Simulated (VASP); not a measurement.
# KCl (Fm-3m) in VASP: notebook

The runs below take KCl through single point, with PBEsol, r2SCAN.

Everything below comes from runs of VASP 6.6.1. Logs are shortened: lines on timing, memory, paths and dates and some standing lists are left out, and cuts for length are marked.

### Step 1. The cell of the first run

The structure is cubic, space group Fm-3m (No. 225). The conventional cell has a = 6.244 Å, b = 6.244 Å, c = 6.244 Å, α = 90.00°, β = 90.00°, γ = 90.00°. Within 4.1 Å of Cl (site symmetry m-3m) lie 6 K at 3.12 Å. K (site symmetry m-3m) has 6 Cl at 3.12 Å within 4.1 Å.

### Step 2. Single point, PBEsol

INCAR reads:

```
SYSTEM = KCl
PREC     = Accurate       ! precision mode
ENCUT    = 520            ! plane-wave cutoff, eV
EDIFF    = 1E-6           ! SCF threshold, eV
ISMEAR   = -1             ! smearing method
SIGMA    = 0.05           ! smearing width, eV
LREAL    = Auto         
LASPH    = .True.         ! aspherical terms in the spheres
NELM     = 80             ! most SCF steps
ALGO     = Normal         ! electronic algorithm
ISIF     = 2              ! what is computed and relaxed
LWAVE    = .False.        ! write WAVECAR
LCHARG   = .False.        ! write CHGCAR
GGA      = PS             ! functional
ISYM     = 0            
NBANDS   = 294            ! bands
LUSENCCL = .False.
```

KPOINTS reads:

```
Automatic mesh
0
Gamma
  1 1 1
  0.25 0.25 0.25
```

POSCAR reads:

```
KCl
1.0
   12.4872680000      0.0000000000      0.0000000000
    0.0000000000     12.4872680000      0.0000000000
    0.0000000000      0.0000000000     12.4872680000
Cl K
32 32
Direct
    0.2500000000      0.0000000000      0.0000000000
    0.2500000000      0.0000000000      0.5000000000
    0.2500000000      0.5000000000      0.0000000000
    0.2500000000      0.5000000000      0.5000000000
    0.7500000000      0.0000000000      0.0000000000
    0.7500000000      0.0000000000      0.5000000000
    0.7500000000      0.5000000000      0.0000000000
    0.7500000000      0.5000000000      0.5000000000
    0.0000000000      0.2500000000      0.0000000000
    0.0000000000      0.2500000000      0.5000000000
    0.0000000000      0.7500000000      0.0000000000
    0.0000000000      0.7500000000      0.5000000000
    0.5000000000      0.2500000000      0.0000000000
    0.5000000000      0.2500000000      0.5000000000
    0.5000000000      0.7500000000      0.0000000000
    0.5000000000      0.7500000000      0.5000000000
    0.0000000000      0.0000000000      0.2500000000
    0.0000000000      0.0000000000      0.7500000000
    0.0000000000      0.5000000000      0.2500000000
    0.0000000000      0.5000000000      0.7500000000
    0.5000000000      0.0000000000      0.2500000000
    0.5000000000      0.0000000000      0.7500000000
    0.5000000000      0.5000000000      0.2500000000
    0.5000000000      0.5000000000      0.7500000000
    0.2500000000      0.2500000000      0.2500000000
    0.2500000000      0.2500000000      0.7500000000
    0.2500000000      0.7500000000      0.2500000000
    0.2500000000      0.7500000000      0.7500000000
    0.7500000000      0.2500000000      0.2500000000
    0.7500000000      0.2500000000      0.7500000000
    0.7500000000      0.7500000000      0.2500000000
    0.7500000000      0.7500000000      0.7500000000
    0.0000000000      0.0000000000      0.0000000000
    0.0000000000      0.0000000000      0.5000000000
    0.0000000000      0.5000000000      0.0000000000
    0.0000000000      0.5000000000      0.5000000000
    0.5000000000      0.0000000000      0.0000000000
    0.5000000000      0.0000000000      0.5000000000
    0.5000000000      0.5000000000      0.0000000000
    0.5000000000      0.5000000000      0.5000000000
    0.2500000000      0.2500000000      0.0000000000
    0.2500000000      0.2500000000      0.5000000000
    0.2500000000      0.7500000000      0.0000000000
    0.2500000000      0.7500000000      0.5000000000
    0.7500000000      0.2500000000      0.0000000000
    0.7500000000      0.2500000000      0.5000000000
    0.7500000000      0.7500000000      0.0000000000
    0.7500000000      0.7500000000      0.5000000000
    0.2500000000      0.0000000000      0.2500000000
    0.2500000000      0.0000000000      0.7500000000
    0.2500000000      0.5000000000      0.2500000000
    0.2500000000      0.5000000000      0.7500000000
    0.7500000000      0.0000000000      0.2500000000
    0.7500000000      0.0000000000      0.7500000000
    0.7500000000      0.5000000000      0.2500000000
    0.7500000000      0.5000000000      0.7500000000
    0.0000000000      0.2500000000      0.2500000000
    0.0000000000      0.2500000000      0.7500000000
    0.0000000000      0.7500000000      0.2500000000
    0.0000000000      0.7500000000      0.7500000000
    0.5000000000      0.2500000000      0.2500000000
    0.5000000000      0.2500000000      0.7500000000
    0.5000000000      0.7500000000      0.2500000000
    0.5000000000      0.7500000000      0.7500000000
```

Potentials or basis: VASP PAW PBE potentials, release 64 (Cl, K_sv).

Command:

```bash
$ cat potpaw_PBE.64/Cl/POTCAR potpaw_PBE.64/K_sv/POTCAR > POTCAR
$ mpirun -np 1 vasp_std > vasp.out
```

OUTCAR:

```text
SYSTEM = KCl
   PREC = Accurate
   ENCUT = 520
   EDIFF = 1E-6
   ISMEAR = -1
   LREAL = Auto
   LASPH = .True.
   NELM = 80
   ISIF = 2
   GGA = PS
   ISYM = 0

 ion  position               nearest neighbor table
   1  0.250  0.000  0.000-  33 3.12  37 3.12  41 3.12  43 3.12  49 3.12  50 3.12
   2  0.250  0.000  0.500-  34 3.12  38 3.12  42 3.12  44 3.12  49 3.12  50 3.12
   3  0.250  0.500  0.000-  35 3.12  39 3.12  41 3.12  43 3.12  51 3.12  52 3.12
   4  0.250  0.500  0.500-  36 3.12  40 3.12  42 3.12  44 3.12  51 3.12  52 3.12
   5  0.750  0.000  0.000-  33 3.12  37 3.12  45 3.12  47 3.12  53 3.12  54 3.12
   6  0.750  0.000  0.500-  34 3.12  38 3.12  46 3.12  48 3.12  53 3.12  54 3.12
[... 56 lines left out ...]
  63  0.500  0.750  0.250-  15 3.12  16 3.12  21 3.12  23 3.12  27 3.12  31 3.12
  64  0.500  0.750  0.750-  15 3.12  16 3.12  22 3.12  24 3.12  28 3.12  32 3.12

IMPORTANT INFORMATION: All symmetrisations will be switched off!
NOSYMM: (Re-)initialisation of all symmetry stuff for point group C_1.

----------------------------------------------------------------------------------------

                                     Primitive cell

  volume of cell :    1947.1630

  direct lattice vectors                    reciprocal lattice vectors
    12.487268000  0.000000000  0.000000000     0.080081568  0.000000000  0.000000000
     0.000000000 12.487268000  0.000000000     0.000000000  0.080081568  0.000000000
     0.000000000  0.000000000 12.487268000     0.000000000  0.000000000  0.080081568

  length of vectors
    12.487268000 12.487268000 12.487268000     0.080081568  0.080081568  0.080081568

  position of ions in fractional coordinates (direct lattice)
     0.250000000  0.000000000  0.000000000
     0.250000000  0.000000000  0.500000000
     0.250000000  0.500000000  0.000000000
     0.250000000  0.500000000  0.500000000
     0.750000000  0.000000000  0.000000000
     0.750000000  0.000000000  0.500000000
[... 56 lines left out ...]
     0.500000000  0.750000000  0.250000000
     0.500000000  0.750000000  0.750000000

  ion indices of the primitive-cell ions
   primitive index   ion index
                 1           1
                 2           2
                 3           3
                 4           4
                 5           5
                 6           6
[... 56 lines left out ...]
                63          63
                64          64

----------------------------------------------------------------------------------------

 KPOINTS: Automatic mesh

[... 51 lines left out ...]
   NFREE  =      0    steps in history (QN), initial steepest desc. (CG)
   ISIF   =      2    stress and relaxation
   ISYM   =      0    0-nonsym 1-usesym 2-fastsym
   POTIM  = 0.5000    time-step for ionic-motion
   TEBEG  =    0.0;   TEEND  =   0.0 temperature during run
   PSTRESS=    0.0 pullay stress
   NELECT =     512.0000    total number of electrons
   NUPDOWN=      -1.0000    fix difference up-down
   EMIN   =  10.00;   EMAX   =-10.00  energy-range for DOS
   EFERMI =   0.00;   METHOD = LEGACY
   ISMEAR =    -1;   SIGMA  =   0.05  broadening in eV -4-tet -1-fermi 0-gaus
   EFERMI_NEDOS =   21; number of points for ismear=-14 and -15
   IALGO  =     38    algorithm
   IMIX   =      4    mixing-type and parameters
     AMIX     =   0.40;   BMIX     =  1.00
     AMIX_MAG =   1.60;   BMIX_MAG =  1.00
  volume/ion in A,a.u.               =      30.42       205.31
  Fermi-wavevector in a.u.,A,eV,Ry     =   1.048811  1.981966 14.966480  1.100005
  Thomas-Fermi vector in A             =   2.183748
   LORBIT       =      0    0 simple, 1 ext, 2 COOP (PROOUT), +10 PAW based schemes
   GGA     = PS    functional components
   LHFCALC =     F    Hartree Fock is set to
   AEXX    =    0.0000 exact exchange contribution
   IVDW    =     0    specifies the selected vdW correction
   LEPSILON=     F    determine dielectric tensor
   LRPA    =     F    only Hartree local field effects (RPA)
 non-spin polarized calculation
  energy-cutoff  :      520.00
  volume of cell :     1947.16
 maximum number of plane-waves:     52404
 NGX is ok and might be reduce to    96

 number of electron     511.9999945 magnetization

 Free energy of the ion-electron system (eV)
  ---------------------------------------------------
  ext. energy  EPLUGINS =         0.00000000
  ---------------------------------------------------
  free energy    TOTEN  =      -224.74528223 eV

  energy without entropy =     -224.74528223  energy(sigma->0) =     -224.74528223

 E-fermi :  -0.5031     XC(G=0):  -7.8227

 val. band max:       -1.8668027985   @ k =  -0.2500   0.2500   0.2500
 cond. band min:       3.6752058312   @ k =   0.2500   0.2500   0.2500
 fundamental gap:      5.5420086297
 Fermi energy:        -0.5031144081

 k-point     1 :       0.2500    0.2500    0.2500
  band No.  band energies     occupation
      1     -28.7971      2.00000
      2     -28.7929      2.00000
      3     -28.7929      2.00000
      4     -28.7929      2.00000
      5     -28.7900      2.00000
      6     -28.7900      2.00000
[... 1073 lines left out ...]
    267       5.1751      0.00000
    268       5.1751      0.00000
 [bands above 268 left out]

------------------------ aborting loop because EDIFF is reached ----------------------------------------

  FORCE on cell =-STRESS in cart. coord.  units (eV):
  Direction    XX          YY          ZZ          XY          YZ          ZX
  --------------------------------------------------------------------------------------
  -------------------------------------------------------------------------------------
  Total        1.0120615      1.0120774      1.0120917     -0.0000040     -0.0000164      0.0000265
  in kB        0.8327511      0.8327641      0.8327759     -0.0000033     -0.0000135      0.0000218
  external PRESSURE =       0.8327637 kB  Pullay stress =       0.0000000 kB

 VOLUME and BASIS-vectors are now :
 -----------------------------------------------------------------------------
  energy-cutoff  :      520.00
  volume of cell :     1947.16
      direct lattice vectors                 reciprocal lattice vectors
    12.487268000  0.000000000  0.000000000     0.080081568  0.000000000  0.000000000
     0.000000000 12.487268000  0.000000000     0.000000000  0.080081568  0.000000000
     0.000000000  0.000000000 12.487268000     0.000000000  0.000000000  0.080081568

 POSITION                                       TOTAL-FORCE (eV/Angst)
 -----------------------------------------------------------------------------------
      3.12182      0.00000      0.00000         0.000001     -0.000000     -0.000001
      3.12182      0.00000      6.24363        -0.000003      0.000001     -0.000000
      3.12182      6.24363      0.00000        -0.000003      0.000001      0.000000
      3.12182      6.24363      6.24363        -0.000005      0.000001      0.000001
      9.36545      0.00000      0.00000         0.000000     -0.000002      0.000001
      9.36545      0.00000      6.24363         0.000001     -0.000002      0.000001
[... 56 lines left out ...]
      6.24363      9.36545      3.12182        -0.000006     -0.000005      0.000002
      6.24363      9.36545      9.36545         0.000007      0.000003     -0.000005
 -----------------------------------------------------------------------------------
    total drift:                               -0.000011     -0.000021     -0.000011

  FREE ENERGIE OF THE ION-ELECTRON SYSTEM (eV)
  ---------------------------------------------------
  free  energy   TOTEN  =      -224.7452822312 eV

  energy  without entropy=     -224.7452822312  energy(sigma->0) =     -224.74528223
```

It took 5.1 min on 1 × NVIDIA H100 80GB with 1 thread of AMD EPYC 7R13 (Zen 3), shared host; peak memory 2.9 GiB.

What came out:

* Free energy: -224.7453 eV
* Pressure: 0.1 GPa
* Band gap on the k mesh: 5.54 eV

Levels at points of the mesh, in eV from the valence-band top:
| k point | band 253 | band 254 | band 255 | band 256 | band 257 | band 258 | band 259 | band 260 |
| --- | --- | --- | --- | --- | --- | --- | --- | --- |
| (0.25, 0.25, 0.25) | -0.07 | -0.07 | 0.00 | 0.00 | 5.54 | 6.32 | 6.32 | 6.32 |

Caveat: the PAW data sets were made with another functional, which shifts forces and pressure a little; a shifted mesh leaves out Γ, where band edges can lie. A k mesh can miss the band edges.

### Step 3. Single point, r2SCAN

POSCAR is that of step 2.

INCAR.step1 reads:

```
SYSTEM = KCl
ALGO = Normal
EDIFF = 1E-4
ENCUT = 520
GGA = PE
ISMEAR = -1
ISYM = 0
LASPH = .TRUE.
LCHARG = .FALSE.
LREAL = Auto
LUSENCCL = .FALSE.
LWAVE = .TRUE.
NBANDS = 294
NELM = 80
PREC = Accurate
SIGMA = 0.05
```

INCAR.step2 reads:

```
SYSTEM = KCl
ALGO = Normal
EDIFF = 1E-7
ENCUT = 520
ISIF = 2
ISMEAR = -1
ISTART = 1
ISYM = 0
LASPH = .TRUE.
LCHARG = .TRUE.
LELF = .TRUE.
LMIXTAU = .TRUE.
LREAL = Auto
LUSENCCL = .FALSE.
LVHAR = .TRUE.
LWAVE = .FALSE.
METAGGA = R2SCAN
NBANDS = 294
NELM = 80
PREC = Accurate
SIGMA = 0.05
```

KPOINTS is that of step 2.

Potentials or basis: VASP PAW PBE potentials, release 64 (Cl, K_sv).

Command:

```bash
$ cat potpaw_PBE.64/Cl/POTCAR potpaw_PBE.64/K_sv/POTCAR > POTCAR
$ cp INCAR.step1 INCAR
$ mpirun -np 1 vasp_std > vasp.out
$ cp INCAR.step2 INCAR
$ mpirun -np 1 vasp_std > vasp.out
```

Wall time 12 min (1 × NVIDIA H100 80GB with 1 thread of AMD EPYC 7R13 (Zen 3), shared host); peak memory 3.2 GiB.

The run converged. Its results:

- Free energy: -528.1292 eV
- Pressure: 0.5 GPa
- Band gap on the k mesh: 6.35 eV

Levels at points of the mesh, in eV from the valence-band top:
| k point | band 254 | band 255 | band 256 | band 257 | band 258 | band 259 |
| --- | --- | --- | --- | --- | --- | --- |
| (0.25, 0.25, 0.25) | -0.07 | 0.00 | 0.00 | 6.35 | 7.14 | 7.14 |

Caveat: the PAW data sets were made with another functional, which shifts forces and pressure a little; a shifted mesh leaves out Γ, where band edges can lie. A k mesh can miss the band edges.
